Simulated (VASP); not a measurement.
# HfC (F-43m) in VASP: single point with PBE

Aim: the single point of HfC with PBE.

Program: VASP 6.6.1. These are calculated values, not measurements. Logs are shortened: lines on timing, memory, paths and dates and some standing lists are left out, and cuts for length are marked.

## (1) The cell of the first run

The structure is cubic, space group F-43m (No. 216). The conventional cell has a = 5.046 Å, b = 5.046 Å, c = 5.046 Å, α = 90.00°, β = 90.00°, γ = 90.00°. Hf (site symmetry -43m) has 4 C at 2.18 Å within 2.9 Å. C (site symmetry -43m) has 4 Hf at 2.18 Å within 2.9 Å.

## (2) Single point, PBE (16.06 Å³/atom)

INCAR reads:

```
PREC = Accurate
ENCUT = 600
EDIFF = 1E-6
ISMEAR = 0
SIGMA = 0.05
LREAL = False
LASPH = True
NELM = 120
ALGO = Normal
ISIF = 2
LWAVE = False
LCHARG = False
GGA = PE
NBANDS = 14
GGA_COMPAT = False
```

KPOINTS reads:

```
regular mesh
0
Gamma
  8 8 8
```

POSCAR reads:

```
HfC
1.0
    0.0000000000      2.5227872847      2.5227872847
    2.5227872847      0.0000000000      2.5227872847
    2.5227872847      2.5227872847      0.0000000000
Hf C
1 1
Direct
    0.0000000000      0.0000000000      0.0000000000
    0.2500000000      0.2500000000      0.2500000000
```

Potentials or basis: VASP PAW PBE potentials, release 64 (Hf_pv, C).

Run with:

```
> cat potpaw_PBE.64/Hf_pv/POTCAR potpaw_PBE.64/C/POTCAR > POTCAR
> mpirun -np 1 vasp_std > vasp.out
```

OUTCAR:

```text
PREC = Accurate
   ENCUT = 600
   EDIFF = 1E-6
   ISMEAR = 0
   LREAL = False
   LASPH = True
   NELM = 120
   ISIF = 2
   GGA = PE

 ion  position               nearest neighbor table
   1  0.000  0.000  0.000-   2 2.18   2 2.18   2 2.18   2 2.18
   2  0.250  0.250  0.250-   1 2.18   1 2.18   1 2.18   1 2.18

  LATTYP: Found a face centered cubic cell.
 ALAT       =     5.0455745694

  Lattice vectors:

 A1 = (   0.0000000000,   2.5227872847,   2.5227872847)
 A2 = (   2.5227872847,   0.0000000000,   2.5227872847)
 A3 = (   2.5227872847,   2.5227872847,   0.0000000000)

Analysis of symmetry for initial positions (statically):
=====================================================================
 Subroutine PRICEL returns:
 Original cell was already a primitive cell.

 Routine SETGRP: Setting up the symmetry group for a
 face centered cubic supercell.

 Subroutine GETGRP returns: Found 24 space group operations
 (whereof 24 operations were pure point group operations)
 out of a pool of 48 trial point group operations.

The static configuration has the point symmetry T_d .

Analysis of symmetry for dynamics (positions and initial velocities):
=====================================================================
 Subroutine PRICEL returns:
 Original cell was already a primitive cell.

 Routine SETGRP: Setting up the symmetry group for a
 face centered cubic supercell.

 Subroutine GETGRP returns: Found 24 space group operations
 (whereof 24 operations were pure point group operations)
 out of a pool of 48 trial point group operations.

The dynamic configuration has the point symmetry T_d .

 Subroutine INISYM returns: Found 24 space group operations
 (whereof 24 operations are pure point group operations),
 and found     1 'primitive' translations

----------------------------------------------------------------------------------------

                                     Primitive cell

  volume of cell :      32.1123

  direct lattice vectors                    reciprocal lattice vectors
     0.000000000  2.522787285  2.522787285    -0.198193483  0.198193483  0.198193483
     2.522787285  0.000000000  2.522787285     0.198193483 -0.198193483  0.198193483
     2.522787285  2.522787285  0.000000000     0.198193483  0.198193483 -0.198193483

  length of vectors
     3.567759993  3.567759993  3.567759993     0.343281183  0.343281183  0.343281183

  position of ions in fractional coordinates (direct lattice)
     0.000000000  0.000000000  0.000000000
     0.250000000  0.250000000  0.250000000

  ion indices of the primitive-cell ions
   primitive index   ion index
[... 87 lines left out ...]
   EMIN   =  10.00;   EMAX   =-10.00  energy-range for DOS
   EFERMI =   0.00;   METHOD = LEGACY
   ISMEAR =     0;   SIGMA  =   0.05  broadening in eV -4-tet -1-fermi 0-gaus
   EFERMI_NEDOS =   21; number of points for ismear=-14 and -15
   IALGO  =     38    algorithm
   IMIX   =      4    mixing-type and parameters
     AMIX     =   0.40;   BMIX     =  1.00
     AMIX_MAG =   1.60;   BMIX_MAG =  1.00
  volume/ion in A,a.u.               =      16.06       108.35
  Fermi-wavevector in a.u.,A,eV,Ry     =   1.241348  2.345808 20.965827  1.540945
  Thomas-Fermi vector in A             =   2.375750
   LORBIT       =      0    0 simple, 1 ext, 2 COOP (PROOUT), +10 PAW based schemes
   GGA     = PE    functional components
   LHFCALC =     F    Hartree Fock is set to
   AEXX    =    0.0000 exact exchange contribution
   IVDW    =     0    specifies the selected vdW correction
   LEPSILON=     F    determine dielectric tensor
   LRPA    =     F    only Hartree local field effects (RPA)
 non-spin polarized calculation
 Gauss-broadening in eV      SIGMA  =   0.05
  energy-cutoff  :      600.00
  volume of cell :       32.11
 maximum number of plane-waves:      1090
 NGX is ok and might be reduce to    30

 number of electron      14.0000001 magnetization

 Free energy of the ion-electron system (eV)
  ---------------------------------------------------
  ext. energy  EPLUGINS =         0.00000000
  ---------------------------------------------------
  free energy    TOTEN  =       -19.75780649 eV

  energy without entropy =      -19.75780638  energy(sigma->0) =      -19.75780643

 E-fermi :   3.8002     XC(G=0): -10.8011

 val. band max:        3.6526773932   @ k =  -0.2500   0.5000   0.2500
 cond. band min:       3.9475201919   @ k =  -0.2500   0.5000   0.2500
 fundamental gap:      0.2948427986
 Fermi energy:         3.8002011557

 k-point     1 :       0.0000    0.0000    0.0000
  band No.  band energies     occupation
      1     -26.0050      2.00000
      2     -26.0050      2.00000
      3     -26.0050      2.00000
      4      -6.9687      2.00000
      5       1.4037      2.00000
      6       1.4037      2.00000
      7       1.4037      2.00000
      8       6.8931      0.00000
      9       7.2498      0.00000
     10       7.2498      0.00000
     11      12.7643      0.00000
     12      12.7643      0.00000
     13      12.7643      0.00000
     14      17.3797      0.00000
[... 377 lines left out ...]
      1     -26.2805      2.00000
      2     -26.1315      2.00000
      3     -26.0766      2.00000
      4      -5.0004      2.00000
      5       0.9401      2.00000
      6       1.4681      2.00000
      7       2.6328      2.00000
      8       5.6302      0.00000
      9       7.4993      0.00000
     10       8.1822      0.00000
     11      11.1642      0.00000
     12      11.3874      0.00000
     13      12.5904      0.00000
     14      16.0006      0.00000

 [... further k-points ...]

------------------------ aborting loop because EDIFF is reached ----------------------------------------

  FORCE on cell =-STRESS in cart. coord.  units (eV):
  Direction    XX          YY          ZZ          XY          YZ          ZX
  --------------------------------------------------------------------------------------
  -------------------------------------------------------------------------------------
  Total       -0.1192622     -0.1192622     -0.1192622     -0.0000000     -0.0000000      0.0000000
  in kB       -5.9503371     -5.9503371     -5.9503371     -0.0000000     -0.0000000      0.0000000
  external PRESSURE =      -5.9503371 kB  Pullay stress =       0.0000000 kB

 VOLUME and BASIS-vectors are now :
 -----------------------------------------------------------------------------
  energy-cutoff  :      600.00
  volume of cell :       32.11
      direct lattice vectors                 reciprocal lattice vectors
     0.000000000  2.522787285  2.522787285    -0.198193483  0.198193483  0.198193483
     2.522787285  0.000000000  2.522787285     0.198193483 -0.198193483  0.198193483
     2.522787285  2.522787285  0.000000000     0.198193483  0.198193483 -0.198193483

 POSITION                                       TOTAL-FORCE (eV/Angst)
 -----------------------------------------------------------------------------------
      0.00000      0.00000      0.00000        -0.000000     -0.000000     -0.000000
      1.26139      1.26139      1.26139         0.000000      0.000000      0.000000
 -----------------------------------------------------------------------------------
    total drift:                                0.000000      0.000000      0.000000

  FREE ENERGIE OF THE ION-ELECTRON SYSTEM (eV)
  ---------------------------------------------------
  free  energy   TOTEN  =       -19.7578064884 eV

  energy  without entropy=      -19.7578063758  energy(sigma->0) =      -19.75780643
```

OSZICAR:

```text
N       E                     dE             d eps       ncg     rms          rms(c)
DAV:   1     0.354740744008E+02    0.35474E+02   -0.81111E+03   812   0.104E+03
DAV:   2    -0.216210365196E+02   -0.57095E+02   -0.53555E+02  1066   0.219E+02
DAV:   3    -0.241883546251E+02   -0.25673E+01   -0.25572E+01   974   0.342E+01
DAV:   4    -0.242074111683E+02   -0.19057E-01   -0.19054E-01   944   0.370E+00
DAV:   5    -0.242076121044E+02   -0.20094E-03   -0.20093E-03   974   0.336E-01    0.506E+01
DAV:   6    -0.197686456983E+02    0.44390E+01   -0.14948E+01   860   0.212E+01    0.347E+01
DAV:   7    -0.197684557697E+02    0.18993E-03   -0.74049E-01   962   0.585E+00    0.229E+01
DAV:   8    -0.197670373790E+02    0.14184E-02   -0.78230E-02   914   0.211E+00    0.774E+00
DAV:   9    -0.197577916057E+02    0.92458E-02   -0.25062E-02   854   0.895E-01    0.105E+00
DAV:  10    -0.197577855612E+02    0.60445E-05   -0.11135E-03  1106   0.247E-01    0.307E-01
DAV:  11    -0.197578063584E+02   -0.20797E-04   -0.79059E-05   884   0.709E-02    0.217E-02
DAV:  12    -0.197578064884E+02   -0.12996E-06   -0.80153E-06   932   0.230E-02
   1 F= -.19757806E+02 E0= -.19757806E+02  d E =-.112598E-06
```

stdout:

```text
POSCAR found type information on POSCAR HfC
 POSCAR found :  2 types and       2 ions
 scaLAPACK will be used
 LDA part: xc-table for (Slater+PW92), standard interpolation
 POSCAR, INCAR and KPOINTS ok, starting setup
 FFT: planning ... GRIDC
 FFT: planning ... GRID_SOFT
 FFT: planning ... GRID
 WAVECAR not read
 entering main loop
```

Wall time 14 s (1 thread of Intel Xeon 8481C, shared host); peak memory 0.17 GiB.

Results:

```
Free energy            : -19.7578 eV
Pressure               : -0.6 GPa
Band gap on the k mesh : 0.29 eV
```

Levels at points of the mesh, in eV from the valence-band top:
```tsv
k point	band 3	band 4	band 5	band 6	band 7	band 8	band 9	band 10	band 11	band 12
(0.00, 0.00, 0.00)	-29.66	-10.62	-2.25	-2.25	-2.25	3.24	3.60	3.60	9.11	9.11
(0.50, 0.00, 0.00)	-29.70	-8.97	-2.97	-1.66	-1.66	3.91	4.34	4.34	6.63	7.06
(0.50, 0.50, 0.00)	-29.77	-8.37	-4.10	-0.06	-0.06	0.48	4.39	5.24	5.81	5.81
```

Caveat: spin-orbit coupling is left out, which moves the levels of the heavy elements.
